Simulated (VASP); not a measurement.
Write the native input for VASP 6.6.1 that does the following.

```yaml
Task: single point
Functional: PBE
Potentials_or_basis: VASP PAW PBE potentials, release 64 (Ba_sv, Ti_sv, O)
Cutoff: 600 eV
k_mesh: 8 × 8 × 8
Occupations: gaussian, width 0.02 eV
Spin: no spin polarisation
Dipole_correction: no
Further_INCAR_settings: ALGO = Normal; EDIFF = 1e-06; NBANDS = 28
```

The structure of BaTiO3 lies in POSCAR:

```
BaTiO3
1.0
    4.0194532096      0.0000000000      0.0000000000
    0.0000000000      4.0194532096      0.0000000000
    0.0000000000      0.0000000000      4.0194532096
Ba Ti O
1 1 3
Direct
    0.0000000000      0.0000000000      0.0000000000
    0.5000000000      0.5000000000      0.5000000000
    0.5000000000      0.5000000000      0.0000000000
    0.0000000000      0.5000000000      0.5000000000
    0.5000000000      0.0000000000      0.5000000000
```

One way to write it, as run:

INCAR

```
SYSTEM = BaTiO3
PREC = Accurate ; ENCUT = 600
EDIFF = 1E-6 ; ISMEAR = 0
SIGMA = 0.02 ; LREAL = .FALSE.
LASPH = .TRUE. ; NELM = 120
ALGO = Normal ; ISIF = 2
LWAVE = .FALSE. ; LCHARG = .FALSE.
GGA = PE ; NBANDS = 28
GGA_COMPAT = .FALSE.
```

KPOINTS

```
regular mesh
0
G
  8 8 8
  0 0 0
```

Potentials or basis: VASP PAW PBE potentials, release 64 (Ba_sv, Ti_sv, O).

Run with:

```console
$ cat potpaw_PBE.64/Ba_sv/POTCAR potpaw_PBE.64/Ti_sv/POTCAR potpaw_PBE.64/O/POTCAR > POTCAR
$ mpirun -np 1 vasp_std > vasp.out
```

Results of the run:

```
Pressure               : 1.5 GPa
Band gap on the k mesh : 1.72 eV (least direct gap 1.88 eV)
```

Caveat: spin-orbit coupling is left out, which moves the levels of the heavy elements.

Run time: 93 s on 1 thread of Intel Xeon 8481C, on a shared host, peak memory 0.23 GiB.
